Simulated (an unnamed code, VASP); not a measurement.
**Bi2Se3: VASP beside the unnamed code**

INCAR

```
SYSTEM = Bi2Se3
PREC = Accurate
ENCUT = 520
EDIFF = 1E-6
ISMEAR = 0
SIGMA = 0.05
LREAL = .FALSE.
LASPH = .TRUE.
NELM = 80
ALGO = Normal
ISIF = 2
LWAVE = .FALSE.
LCHARG = .FALSE.
GGA = PE
NBANDS = 32
```

The input KPOINTS:

```
regular mesh
0
G
  6 6 6
  0 0 0
```

File POSCAR:

```
Bi2Se3
1.0
    2.0413150769      1.1785538091     10.6948803845
   -2.0413150769      1.1785538091     10.6948803845
    0.0000000000     -2.3571076182     10.6948803845
Bi Se
2 3
Direct
    0.3955941725      0.3955941725      0.3955941725
    0.6044058275      0.6044058275      0.6044058275
    0.0000000000      0.0000000000      0.0000000000
    0.2210304535      0.2210304535      0.2210304535
    0.7789695465      0.7789695465      0.7789695465
```

Input for the unnamed code:

```yaml
crystal:
  lattice:
    - [2.0413150769, 1.1785538091, 10.6948803845]
    - [-2.0413150769, 1.1785538091, 10.6948803845]
    - [0.0, -2.3571076182, 10.6948803845]
  atoms:
    - { symbol: Bi, position: [0.3955941725, 0.3955941725, 0.3955941725] }
    - { symbol: Bi, position: [0.6044058275, 0.6044058275, 0.6044058275] }
    - { symbol: Se, position: [0.0, 0.0, 0.0] }
    - { symbol: Se, position: [0.2210304535, 0.2210304535, 0.2210304535] }
    - { symbol: Se, position: [0.7789695465, 0.7789695465, 0.7789695465] }
basis:
  ecutwfc: 420
kpoints:
  mp_grid: { grid: [6, 6, 6] }
hamiltonian:
  xc: pbe
scf:
  occupations: { method: gaussian, width: 0.05 }
output:
  forces: true
  stress: true
  eigenvalues: true
```

Change from the starting cell: strain -0.025 along x and y, +0.025 along z, atoms carried along.

Alike in both runs: task single point; functional PBE; k mesh 6 × 6 × 6; occupations gaussian, width 0.05 eV; no spin polarisation.

```csv
,VASP,unnamed code
version,VASP 6.6.1,unnamed code
potentials or method,"VASP PAW PBE potentials, release 64 (Bi_d, Se)","scalar-relativistic, plane waves, PAW"
plane-wave cutoff (eV),520,420
valence electrons in the cell,48,78
```

VASP gave:

- gap on the k mesh at the Fermi level (eV): 0.89
- least direct gap on the mesh (eV): 0.89
- pressure (GPa): 1.5
- traceless stress, the component that is largest in VASP (GPa): -1.36
- rms of the force components (eV/Å): 0.056

Problem. What did the unnamed code give for the same quantities?

Solution. gap on the k mesh at the Fermi level (eV): 0.89; least direct gap on the mesh (eV): 0.89; pressure (GPa): 1.5; traceless stress, the component that is largest in VASP (GPa): -1.37; rms of the force components (eV/Å): 0.050.

Atom by atom the forces differ by 0.006 eV/Å (rms over components). VASP's potentials hold 48 valence electrons a cell and the unnamed code's 78, so a difference there can come from the potentials and not from the codes.

Spin-orbit coupling is off throughout.

Cost of the runs:

|  | VASP | unnamed code |
| --- | --- | --- |
| wall time | not given | 3.2 s |
| run on | 1 core | 2 threads |
| processor | Intel Xeon 8259CL | Intel Xeon 6975P-C (Granite Rapids) |
| launch command | `mpirun -np 1 vasp_std > vasp.out` | `dft run input.yaml --threads 2 --pin off --max-ram 5120MiB --backend cpu --events-out ev --progress --plain --runs-dir out` |

Each time is that of a single run on a shared host, so it is rough. A run may also have computed things that aren't shown. The unnamed code was a development build.
